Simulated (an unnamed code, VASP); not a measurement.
**Two plane-wave programs on IrRh4**

```xyz
5
Lattice="-3.0336 3.0336 1.9175 3.0336 -3.0336 1.9175 3.0336 3.0336 -1.9175" Properties=species:S:1:pos:R:3 pbc="T T T"
Ir    0.0000    0.0000    0.0000
Rh    3.6484    1.2176    0.0000
Rh   -0.6148    1.8160    1.9175
Rh    1.8160    0.6148    1.9175
Rh    1.2176    2.4189    0.0000
```

Alike in both runs: task single point; functional PBE; k mesh 6 × 6 × 6; occupations gaussian, width 0.1 eV; collinear spin.

|  | VASP | unnamed code |
| --- | --- | --- |
| version | VASP 6.6.1 | unnamed code |
| potentials or method | VASP PAW PBE potentials, release 64 (Ir, Rh_pv) | scalar-relativistic, plane waves, PAW |
| plane-wave cutoff (eV) | 520 | 420 |
| valence electrons in the cell | 69 | 85 |

```csv
,VASP,unnamed code,unnamed code less VASP
gap on the k mesh at the Fermi level (eV),none,none,-
pressure (GPa),0.1,0.0,-0.10
rms of the force components (eV/Å),0.002,0.007,+0.0046
net moment per atom (μB),0.00,0.00,0.000
```

Atom by atom the forces differ by 0.005 eV/Å (rms over components). A gap of «none» marks a metal or a gap that the smearing closes. With one functional, cell and mesh, what is left measures potentials, basis and numerics. VASP's potentials hold 69 valence electrons a cell and the unnamed code's 85, so a difference there can come from the potentials and not from the codes. The unnamed code's warnings: seeded moment not kept.

Neither program's run includes spin-orbit coupling.

Time and hardware:

|  | VASP | unnamed code |
| --- | --- | --- |
| wall time | not given | 33 s |
| run on | 1 core | 1 thread |
| processor | Intel Xeon 8259CL | Intel Xeon Platinum 8259CL (Skylake/Cascade Lake) |
| launch command | `mpirun -np 1 vasp_std > vasp.out` | `dft run input.yaml --threads 1 --pin off --max-ram 2560MiB --backend cpu --events-out ev --progress --plain --runs-dir out` |

Each run was timed once on a host shared with other jobs, which can slow it. A time includes anything else that the run computed. The unnamed code was a development build.
